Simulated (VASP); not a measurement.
# Al5TlCl2 (P4mm) in VASP: a series of runs

Al5TlCl2 is run at these levels: PBE; tasks: relaxation of cell and atoms, single point.

Everything below comes from runs of VASP 6.6.1. Logs are shortened: lines on timing, memory, paths and dates and some standing lists are left out, and cuts for length are marked.

### 1 The cell of the first run

The structure is tetragonal, space group P4mm (No. 99). The conventional cell has a = 5.969 Å, b = 5.969 Å, c = 5.564 Å, α = 90.00°, β = 90.00°, γ = 90.00°. Within 2.9 Å of Al (site symmetry m) lie 2 Cl at 2.16 Å and 3 Al at 2.35 to 2.89 Å and 1 Tl at 2.73 Å. Within 3.1 Å of Al (site symmetry 4mm) lie 1 Tl at 2.31 Å and 4 Al at 2.89 Å. Within 3.3 Å of Tl (site symmetry 4mm) lie 6 Al at 2.31 to 3.25 Å and 4 Cl at 3.16 Å. Within 2.9 Å of Cl (site symmetry 2mm) lie 4 Al at 2.16 Å.

The cell was generated, and may not be a known phase.

### 2 Relaxation of cell and atoms, PBE

Contents of INCAR:

```
PREC = Accurate ; ENCUT = 600
EDIFF = 1E-6 ; ISMEAR = 0
SIGMA = 0.1 ; LREAL = F
LASPH = T ; NELM = 80
ALGO = Normal ; ISIF = 3
LWAVE = F ; LCHARG = F
GGA = PE ; IBRION = 2
NSW = 90 ; EDIFFG = -0.04
```

Contents of KPOINTS:

```
Automatic mesh
0
Gamma
  4 4 4
```

Contents of POSCAR:

```
Al5TlCl2
1.0
    5.9689369300      0.0000000000      0.0000000000
    0.0000000000      5.9689369300      0.0000000000
    0.0000000000      0.0000000000      5.5636625900
Al Tl Cl
5 1 2
Direct
    0.8031046800      0.8031046800      0.6886940300
    0.1968953200      0.1968953200      0.6886940300
    0.1968953200      0.8031046800      0.6886940300
    0.8031046800      0.1968953200      0.6886940300
    0.5000000000      0.5000000000      0.4464688600
    0.5000000000      0.5000000000      0.8618489300
    0.5000000000      0.0000000000      0.6736561700
    0.0000000000      0.5000000000      0.6736561700
```

Potentials or basis: VASP PAW PBE potentials, release 64 (Al, Tl_d, Cl).

Run with:

```console
$ cat potpaw_PBE.64/Al/POTCAR potpaw_PBE.64/Tl_d/POTCAR potpaw_PBE.64/Cl/POTCAR > POTCAR
$ mpirun -np 1 vasp_std > vasp.out
```

OUTCAR:

```text
PREC = Accurate
   ENCUT = 600
   EDIFF = 1E-6
   ISMEAR = 0
   LREAL = F
   LASPH = T
   NELM = 80
   ISIF = 3
   GGA = PE
   IBRION = 2
   NSW = 90
   EDIFFG = -0.04

 ion  position               nearest neighbor table
   1  0.803  0.803  0.689-   7 2.16   8 2.16   3 2.35   4 2.35   6 2.73   5 2.89   2 3.32
   2  0.197  0.197  0.689-   7 2.16   8 2.16   3 2.35   4 2.35   6 2.73   5 2.89   1 3.32
   3  0.197  0.803  0.689-   7 2.16   8 2.16   1 2.35   2 2.35   6 2.73   5 2.89   4 3.32
   4  0.803  0.197  0.689-   7 2.16   8 2.16   1 2.35   2 2.35   6 2.73   5 2.89   3 3.32
   5  0.500  0.500  0.446-   6 2.31   2 2.89   3 2.89   4 2.89   1 2.89   6 3.25
   6  0.500  0.500  0.862-   5 2.31   2 2.73   3 2.73   4 2.73   1 2.73   7 3.16   8 3.16   7 3.16
                             8 3.16   5 3.25
   7  0.500  0.000  0.674-   1 2.16   2 2.16   3 2.16   4 2.16   6 3.16   6 3.16
   8  0.000  0.500  0.674-   1 2.16   2 2.16   3 2.16   4 2.16   6 3.16   6 3.16

  LATTYP: Found a simple tetragonal cell.
 ALAT       =     5.9689369300
 C/A-ratio  =     0.9321027605

  Lattice vectors:

 A1 = (   5.9689369300,   0.0000000000,   0.0000000000)
 A2 = (   0.0000000000,   5.9689369300,   0.0000000000)
 A3 = (   0.0000000000,   0.0000000000,   5.5636625900)

Analysis of symmetry for initial positions (statically):
=====================================================================
 Subroutine PRICEL returns:
 Original cell was already a primitive cell.

 Routine SETGRP: Setting up the symmetry group for a
 simple tetragonal supercell.

 Subroutine GETGRP returns: Found  8 space group operations
 (whereof  8 operations were pure point group operations)
 out of a pool of 16 trial point group operations.

The static configuration has the point symmetry C_4v.

Analysis of symmetry for dynamics (positions and initial velocities):
=====================================================================
 Subroutine PRICEL returns:
 Original cell was already a primitive cell.

 Routine SETGRP: Setting up the symmetry group for a
 simple tetragonal supercell.

 Subroutine GETGRP returns: Found  8 space group operations
 (whereof  8 operations were pure point group operations)
 out of a pool of 16 trial point group operations.

The dynamic configuration has the point symmetry C_4v.

 Subroutine INISYM returns: Found  8 space group operations
 (whereof  8 operations are pure point group operations),
 and found     1 'primitive' translations

----------------------------------------------------------------------------------------

                                     Primitive cell

  volume of cell :     198.2233

  direct lattice vectors                    reciprocal lattice vectors
     5.968936930  0.000000000  0.000000000     0.167534020  0.000000000  0.000000000
     0.000000000  5.968936930  0.000000000     0.000000000  0.167534020  0.000000000
     0.000000000  0.000000000  5.563662590     0.000000000  0.000000000  0.179737715

  length of vectors
     5.968936930  5.968936930  5.563662590     0.167534020  0.167534020  0.179737715

  position of ions in fractional coordinates (direct lattice)
     0.803104680  0.803104680  0.688694030
     0.196895320  0.196895320  0.688694030
     0.196895320  0.803104680  0.688694030
     0.803104680  0.196895320  0.688694030
     0.500000000  0.500000000  0.446468860
     0.500000000  0.500000000  0.861848930
     0.500000000  0.000000000  0.673656170
     0.000000000  0.500000000  0.673656170

  ion indices of the primitive-cell ions
   primitive index   ion index
                 1           1
                 2           2
                 3           3
                 4           4
                 5           5
                 6           6
                 7           7
                 8           8

----------------------------------------------------------------------------------------

 KPOINTS: Automatic mesh

Automatic generation of k-mesh.
 Grid dimensions read from file:
 generate k-points for:    4    4    4

 Generating k-lattice:

[... 43 lines left out ...]
   EFERMI_NEDOS =   21; number of points for ismear=-14 and -15
   IALGO  =     38    algorithm
   IMIX   =      4    mixing-type and parameters
     AMIX     =   0.40;   BMIX     =  1.00
     AMIX_MAG =   1.60;   BMIX_MAG =  1.00
  volume/ion in A,a.u.               =      24.78       167.21
  Fermi-wavevector in a.u.,A,eV,Ry     =   0.975977  1.844329 12.959978  0.952531
  Thomas-Fermi vector in A             =   2.106560
   LORBIT       =      0    0 simple, 1 ext, 2 COOP (PROOUT), +10 PAW based schemes
   GGA     = PE    functional components
   LHFCALC =     F    Hartree Fock is set to
   AEXX    =    0.0000 exact exchange contribution
   IVDW    =     0    specifies the selected vdW correction
   LEPSILON=     F    determine dielectric tensor
   LRPA    =     F    only Hartree local field effects (RPA)
 conjugate gradient relaxation of ions
 non-spin polarized calculation
 Gauss-broadening in eV      SIGMA  =   0.10
  energy-cutoff  :      600.00
  volume of cell :      198.22
 maximum number of plane-waves:      6656
 NGX is ok and might be reduce to    48

--------------------------------------- Ionic step        1  -------------------------------------------

 number of electron      41.9999999 magnetization

 Free energy of the ion-electron system (eV)
  ---------------------------------------------------
  ext. energy  EPLUGINS =         0.00000000
  ---------------------------------------------------
  free energy    TOTEN  =       -13.27698709 eV

  energy without entropy =      -13.24739816  energy(sigma->0) =      -13.26219263

------------------------ aborting loop because EDIFF is reached ----------------------------------------

  FORCE on cell =-STRESS in cart. coord.  units (eV):
  Direction    XX          YY          ZZ          XY          YZ          ZX
  --------------------------------------------------------------------------------------
  -------------------------------------------------------------------------------------
  Total       44.8192795     44.8192795      5.7864218      0.0000000      0.0000000      0.0000000
  in kB      362.2602554    362.2602554     46.7698428      0.0000000      0.0000000      0.0000000
  external PRESSURE =     257.0967845 kB  Pullay stress =       0.0000000 kB
[... 107 lines left out ...]
  FREE ENERGIE OF THE ION-ELECTRON SYSTEM (eV)
  ---------------------------------------------------
  free  energy   TOTEN  =       -20.9369844912 eV

  energy  without entropy=      -20.9104596371  energy(sigma->0) =      -20.92372206

[... ionic steps 4 to 87 ...]

--------------------------------------- Ionic step       88  -------------------------------------------

 number of electron      42.0000012 magnetization

------------------------ aborting loop because EDIFF is reached ----------------------------------------

  FORCE on cell =-STRESS in cart. coord.  units (eV):
  Direction    XX          YY          ZZ          XY          YZ          ZX
  --------------------------------------------------------------------------------------
  -------------------------------------------------------------------------------------
  Total       -0.1389369     -0.1389369      0.1037125      0.0000000      0.0000000      0.0000000
  in kB       -0.9152142     -0.9152142      0.6831822      0.0000000      0.0000000      0.0000000
  external PRESSURE =      -0.3824154 kB  Pullay stress =       0.0000000 kB
[... 69 lines left out ...]
  energy  without entropy=      -23.6575672763  energy(sigma->0) =      -23.66552051

--------------------------------------- Ionic step       90  -------------------------------------------

 number of electron      42.0000011 magnetization

 Free energy of the ion-electron system (eV)
  ---------------------------------------------------
  ext. energy  EPLUGINS =         0.00000000
  ---------------------------------------------------
  free energy    TOTEN  =       -23.67414815 eV

  energy without entropy =      -23.65827370  energy(sigma->0) =      -23.66621092

 E-fermi :   2.8477     XC(G=0):  -7.7369

 val. band max:        2.8293404322   @ k =   0.0000   0.0000   0.5000
 cond. band min:       2.8673341201   @ k =   0.5000   0.5000   0.5000
 fundamental gap:      0.0379936879
 Fermi energy:         2.8477230083

 k-point     1 :       0.0000    0.0000    0.0000
  band No.  band energies     occupation
      1     -12.8646      2.00000
      2     -12.7255      2.00000
      3      -8.5476      2.00000
      4      -8.5174      2.00000
      5      -8.5139      2.00000
      6      -8.5139      2.00000
[... 546 lines left out ...]
  FREE ENERGIE OF THE ION-ELECTRON SYSTEM (eV)
  ---------------------------------------------------
  free  energy   TOTEN  =       -23.6741481489 eV

  energy  without entropy=      -23.6582736962  energy(sigma->0) =      -23.66621092

 reached required accuracy - stopping structural energy minimisation
```

It took 1.5 h on 1 thread of Intel Xeon Platinum 8488C (Sapphire Rapids), shared host; peak memory 0.42 GiB.

What came out:

| Item | Value |
| --- | --- |
| Free energy | -23.6741 eV |
| Relaxed volume | 30.36 Å³/atom |
| Relaxed cell | a = 6.067 Å, b = 6.067 Å, c = 6.599 Å, α = 90.00°, β = 90.00°, γ = 90.00° |
| Space group after relaxing (to 0.1 Å) | P4mm (No. 99) |
| Energy gained by relaxing | 1299.6 meV/atom |
| Ionic steps | 90 |
| Pressure after relaxing | 0.0 GPa |
| Largest force after relaxing | 0.029 eV/Å |
| Band gap on the k mesh | zero (bands 21 and 22 overlap by 1.08 eV) |

Forces on the atoms (eV/Å):
```
Al   0.010  0.010  0.006
Al  -0.010 -0.010  0.006
Al  -0.010  0.010  0.006
Al   0.010 -0.010  0.006
Al   0.000  0.000 -0.023
Tl   0.000  0.000  0.029
Cl   0.000  0.000 -0.016
Cl   0.000  0.000 -0.016
```

Step by step:
```tsv
step	energy change (eV)	largest force (eV/Å)	pressure (GPa)	volume (Å³)
1	0.0000	5.5201	25.71	198.22
4	-7.6842	0.3956	-0.82	303.84
7	-7.8467	0.7162	-0.45	287.57
10	-7.9027	0.2531	0.02	274.37
13	-7.9506	0.3402	0.31	272.33
16	-8.0882	0.8925	-0.26	290.41
19	-8.2267	0.1834	-0.47	298.39
22	-8.2850	0.2282	0.12	285.25
25	-8.4700	0.3909	-0.41	278.78
28	-8.5978	1.2421	-0.90	269.97
31	-8.5857	1.1227	-0.71	258.09
34	-8.8041	0.7405	-0.79	260.47
37	-9.1665	0.9750	0.78	245.03
40	-9.7232	0.3676	-0.15	251.64
43	-9.8159	0.4047	0.10	244.25
46	-9.9953	0.4717	0.56	230.63
49	-10.0980	0.3285	-0.88	233.77
52	-10.1586	0.1592	0.12	223.19
55	-10.1671	0.2139	-0.06	224.01
58	-10.1867	0.1935	-0.47	226.79
61	-10.2029	0.1130	0.15	223.20
64	-10.2129	0.1340	0.11	225.09
67	-10.2341	0.2313	-0.67	237.40
70	-10.2363	0.3084	-0.83	240.13
73	-10.2469	0.3731	-0.94	243.09
76	-10.2589	0.4740	-1.18	248.85
79	-10.3320	0.4147	-0.85	251.58
82	-10.3871	0.2003	-0.17	244.92
85	-10.3933	0.0934	0.16	241.69
88	-10.3961	0.0576	-0.04	243.22
90	-10.3972	0.0293	0.04	242.88
```

Final structure:
```yaml
crystal:
  lattice:
    - [6.06694, 0.00000, 0.00000]
    - [0.00000, 6.06694, 0.00000]
    - [0.00000, 0.00000, 6.59850]
  atoms:
    - { symbol: Al, position: [0.77445, 0.77445, 0.56343] }
    - { symbol: Al, position: [0.22555, 0.22555, 0.56343] }
    - { symbol: Al, position: [0.22555, 0.77445, 0.56343] }
    - { symbol: Al, position: [0.77445, 0.22555, 0.56343] }
    - { symbol: Al, position: [0.50000, 0.50000, 0.40330] }
    - { symbol: Tl, position: [0.50000, 0.50000, 0.96424] }
    - { symbol: Cl, position: [0.50000, 0.00000, 0.89456] }
    - { symbol: Cl, position: [0.00000, 0.50000, 0.89456] }
```

Caveat: the volume moved by over 15 % at a fixed basis, so the end points are rough; spin-orbit coupling is left out, which moves the levels of the heavy elements.

### 3 Single point, PBE

This run uses another cell than the first one, of 33.79 Å³/atom.

Contents of INCAR:

```
PREC     = Accurate       # precision mode
ENCUT    = 520            # plane-wave cutoff, eV
EDIFF    = 1E-7           # SCF threshold, eV
ISMEAR   = 0              # smearing method
SIGMA    = 0.1            # smearing width, eV
LREAL    = F              # projectors in reciprocal space
LASPH    = T              # aspherical terms in the spheres
NELM     = 100            # most SCF steps
ALGO     = Normal         # electronic algorithm
ISIF     = 2              # what is computed and relaxed
LWAVE    = F              # write WAVECAR
LCHARG   = F              # write CHGCAR
GGA      = PE             # functional
NBANDS   = 31             # bands
```

Contents of KPOINTS:

```
regular mesh
0
Gamma
  6 6 6
```

Contents of POSCAR:

```
Al5TlCl2
1.0
    5.5835634408      0.0000000000      0.0000000000
    0.0000000000      5.5835634408      0.0000000000
    0.0000000000      0.0000000000      8.6702412411
Al Tl Cl
5 1 2
Direct
    0.7603295143      0.7603295143      0.6492841006
    0.2396704857      0.2396704857      0.6492841006
    0.2396704857      0.7603295143      0.6492841006
    0.7603295143      0.2396704857      0.6492841006
    0.5000000000      0.5000000000      0.8358413800
    0.5000000000      0.5000000000      0.2145183168
    0.5000000000      0.0000000000      0.3814550755
    0.0000000000      0.5000000000      0.3814550755
```

Potentials or basis: VASP PAW PBE potentials, release 64 (Al, Tl_d, Cl).

Run with:

```console
$ cat potpaw_PBE.64/Al/POTCAR potpaw_PBE.64/Tl_d/POTCAR potpaw_PBE.64/Cl/POTCAR > POTCAR
$ mpirun -np 1 vasp_std > vasp.out
```

Run time: 6.3 min. Hardware: 1 thread of Intel Xeon Platinum 8488C (Sapphire Rapids), shared host; peak memory 0.53 GiB.

Results (log left out):

| Property | Result |
| --- | --- |
| Free energy | -24.0240 eV |
| Pressure | 0.0 GPa |
| Band gap on the k mesh | zero (bands 21 and 22 overlap by 0.94 eV) |

Forces on the atoms (eV/Å):
```
Al   0.001  0.001  0.000
Al  -0.001 -0.001  0.000
Al  -0.001  0.001  0.000
Al   0.001 -0.001  0.000
Al   0.000  0.000 -0.003
Tl   0.000  0.000 -0.001
Cl   0.000  0.000  0.002
Cl   0.000  0.000  0.002
```

Levels at points of the mesh, in eV from the Fermi level:
| k point | band 17 | band 18 | band 19 | band 20 | band 21 | band 22 | band 23 | band 24 | band 25 | band 26 |
| --- | --- | --- | --- | --- | --- | --- | --- | --- | --- | --- |
| (0.00, 0.00, 0.00) | -3.33 | -3.33 | -2.23 | -1.63 | -0.10 | -0.10 | 0.82 | 1.19 | 1.25 | 1.25 |
| (0.50, 0.00, 0.00) | -2.80 | -2.09 | -2.08 | -2.01 | -1.38 | 0.25 | 1.38 | 1.45 | 1.66 | 1.88 |
| (0.50, 0.50, 0.00) | -3.62 | -3.37 | -1.09 | 0.37 | 0.37 | 0.84 | 1.51 | 1.77 | 1.77 | 2.20 |
| (0.00, 0.00, 0.50) | -3.36 | -3.36 | -1.60 | -1.41 | -0.11 | -0.08 | -0.08 | 1.19 | 1.60 | 1.64 |
| (0.50, 0.00, 0.50) | -2.85 | -2.03 | -2.02 | -1.85 | -1.52 | -0.12 | 0.84 | 1.68 | 1.84 | 2.25 |
| (0.50, 0.50, 0.50) | -3.54 | -3.37 | -1.92 | -0.04 | -0.04 | 0.93 | 1.60 | 1.78 | 1.78 | 2.40 |

Caveat: spin-orbit coupling is left out, which moves the levels of the heavy elements.

### 4 Single point, PBE

This run uses another cell than the first one, of 33.99 Å³/atom.

Contents of INCAR:

```
SYSTEM = Al5TlCl2
  PREC = Accurate
  ENCUT = 520
  EDIFF = 1E-6
  ISMEAR = 0
  SIGMA = 0.1
  LREAL = .False.
  LASPH = .True.
  NELM = 80
  ALGO = Normal
  ISIF = 2
  LWAVE = .False.
  LCHARG = .True.
  GGA = PE
  LELF = .True.
  LVHAR = .True.
  NBANDS = 31
```

Contents of KPOINTS:

```
regular mesh
0
Gamma
  8 8 6
  0 0 0
```

Contents of POSCAR:

```
Al5TlCl2
1.0
    5.6127505711      0.0000000000      0.0000000000
    0.0000000000      5.6127505711      0.0000000000
    0.0000000000      0.0000000000      8.6314684049
Al Tl Cl
5 1 2
Direct
    0.7606245800      0.7606245800      0.6496693988
    0.2393754200      0.2393754200      0.6496693988
    0.2393754200      0.7606245800      0.6496693988
    0.7606245800      0.2393754200      0.6496693988
    0.5000000000      0.5000000000      0.8322623692
    0.5000000000      0.5000000000      0.2168318911
    0.5000000000      0.0000000000      0.3813171975
    0.0000000000      0.5000000000      0.3813171975
```

Run with:

```console
$ cat potpaw_PBE.64/Al/POTCAR potpaw_PBE.64/Tl_d/POTCAR potpaw_PBE.64/Cl/POTCAR > POTCAR
$ mpirun -np 1 vasp_std > vasp.out
```

Run time: 9.2 min. Hardware: 1 thread of Intel Xeon Platinum 8488C (Sapphire Rapids), shared host; peak memory 0.63 GiB.

It converged, with:

```yaml
Free_energy: -24.0384 eV
Pressure: 0.0 GPa
Largest_force: 0.004 eV/Å
Band_gap_on_the_k_mesh: zero (bands 21 and 22 overlap by 0.97 eV)
```

Forces on the atoms (eV/Å):
```
Al   0.003  0.003  0.001
Al  -0.003 -0.003  0.001
Al  -0.003  0.003  0.001
Al   0.003 -0.003  0.001
Al   0.000  0.000  0.000
Tl   0.000  0.000 -0.001
Cl   0.000  0.000 -0.001
Cl   0.000  0.000 -0.001
```

Levels at points of the mesh, in eV from the Fermi level:
```
           k point  band 18  band 19  band 20  band 21  band 22  band 23  band 24  band 25
(0.00, 0.00, 0.00)    -3.25    -2.10    -1.49    -0.02    -0.02     0.93     1.18     1.36
(0.50, 0.00, 0.00)    -1.98    -1.96    -1.93    -1.28     0.38     1.53     1.56     1.72
(0.50, 0.50, 0.00)    -3.33    -0.99     0.47     0.47     0.94     1.70     1.83     1.83
(0.00, 0.00, 0.50)    -3.28    -1.46    -1.29     0.00     0.00     0.01     1.19     1.69
(0.50, 0.00, 0.50)    -1.94    -1.93    -1.75    -1.38     0.00     0.94     1.75     1.95
(0.50, 0.50, 0.50)    -3.33    -1.76     0.06     0.06     1.02     1.69     1.82     1.82
```

Caveat: spin-orbit coupling is left out, which moves the levels of the heavy elements.

### 5 Summary

| task | cell | k mesh | cutoff (eV) | gap on the mesh (eV) | pressure (GPa) |
| --- | --- | --- | --- | --- | --- |
| relaxation of cell and atoms | relaxed from a = 5.969, b = 5.969, c = 5.564 Å, 8 atoms, atomic positions A | 4 × 4 × 4 | 600 | none | 0.0 |
| single point | a = 5.584, b = 5.584, c = 8.670 Å, 8 atoms, atomic positions B | 6 × 6 × 6 | 520 | none | 0.0 |
| single point | a = 5.613, b = 5.613, c = 8.631 Å, 8 atoms, atomic positions C | 8 × 8 × 6 | 520 | none | 0.0 |

Alike in all rows: level PBE; potentials or basis VASP PAW PBE potentials, release 64 (Al, Tl_d, Cl); no spin polarisation; smearing gaussian 0.1 eV.

Caveats: spin-orbit coupling is left out, which moves the levels of the heavy elements; the volume moved by over 15 % at a fixed basis, so the end points are rough (at least some runs).

Total energies depend on the potentials used, so only differences within one code and one set of settings carry meaning.

The gap in the log of VASP goes by the Fermi energy; the results here count the filled bands.